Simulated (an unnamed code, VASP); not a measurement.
LuScN2: VASP beside the unnamed code

POSCAR

```
LuScN2
1.0
    3.2725982828      0.0000000000      0.0000000000
    0.0000000000      3.2725982828      0.0000000000
    0.0000000000      0.0000000000      4.6188239134
Sc N Lu
1 2 1
Direct
    0.0000000000      0.0000000000      0.0000000000
    0.0000000000      0.0000000000      0.5000000000
    0.5000000000      0.5000000000      0.0000000000
    0.5000000000      0.5000000000      0.5000000000
```

Contents of INCAR.step1:

```
SYSTEM = LuScN2
ALGO     = Normal         ! electronic algorithm
EDIFF    = 1E-5           ! SCF threshold, eV
ENCUT    = 1460           ! plane-wave cutoff, eV
GGA      = PE             ! functional
GGA_COMPAT= .False.      
ISMEAR   = -1             ! smearing method
LASPH    = .True.         ! aspherical terms in the spheres
LCHARG   = .False.        ! write CHGCAR
LREAL    = .False.        ! projectors in reciprocal space
LWAVE    = .True.         ! write WAVECAR
NBANDS   = 31             ! bands
NELM     = 120            ! most SCF steps
PREC     = Accurate       ! precision mode
SIGMA    = 0.02           ! smearing width, eV
```

Contents of INCAR.step2:

```
SYSTEM = LuScN2
ALGO     = Normal         ! electronic algorithm
EDIFF    = 1E-6           ! SCF threshold, eV
ENCUT    = 1460           ! plane-wave cutoff, eV
GGA_COMPAT= .False.      
ISIF     = 2              ! what is computed and relaxed
ISMEAR   = -1             ! smearing method
ISTART   = 1            
LASPH    = .True.         ! aspherical terms in the spheres
LCHARG   = .False.        ! write CHGCAR
LMIXTAU  = .True.       
LREAL    = .False.        ! projectors in reciprocal space
LWAVE    = .False.        ! write WAVECAR
METAGGA  = R2SCAN         ! meta-GGA
NBANDS   = 31             ! bands
NELM     = 120            ! most SCF steps
PREC     = Accurate       ! precision mode
SIGMA    = 0.02           ! smearing width, eV
```

KPOINTS

```
k-points
0
Gamma
  6 6 4
  0 0 0
```

Input for the unnamed code:

```yaml
crystal:
  lattice:
    - [3.2725982828, 0.0, 0.0]
    - [0.0, 3.2725982828, 0.0]
    - [0.0, 0.0, 4.6188239134]
  atoms:
    - { symbol: Sc, position: [0.0, 0.0, 0.0] }
    - { symbol: "N", position: [0.0, 0.0, 0.5] }
    - { symbol: Lu, position: [0.5, 0.5, 0.5] }
    - { symbol: "N", position: [0.5, 0.5, 0.0] }
kpoints:
  mp_grid: { grid: [6, 6, 4] }
hamiltonian:
  xc: r2scan
scf:
  occupations: { method: fermi_dirac, width: 0.02 }
  n_extra_bands: 5
output:
  forces: true
  stress: true
  eigenvalues: true
```

Alike in both runs: task single point; functional r2SCAN; k mesh 6 × 6 × 4; occupations fermi-dirac, width 0.02 eV; no spin polarisation.

|  | VASP | unnamed code |
| --- | --- | --- |
| version | VASP 6.6.1 | unnamed code |
| potentials or method | VASP PAW PBE potentials, release 64 (Sc_sv, N_h, Lu) | plane waves, PAW |
| plane-wave cutoff (eV) | 1460 | 500 |
| valence electrons in the cell | 46 | 46 |

The unnamed code gave:

- pressure (GPa): 0.1

Estimate VASP's values.

pressure (GPa): 1.8.

VASP's potentials were made for PBE, not for r2SCAN.

Neither program's run includes spin-orbit coupling.

How long it took:

- unnamed code: 4 s of wall time on 2 threads of an Arm Neoverse V1, started by `dft run input.yaml --threads 2 --pin off --max-ram 2764MiB --backend cpu --events-out ev --progress --plain --runs-dir out`.

Each run was timed once on a host shared with other jobs, which can slow it. A time includes anything else that the run computed. The unnamed code was a development build. These times show the scale of the cost.
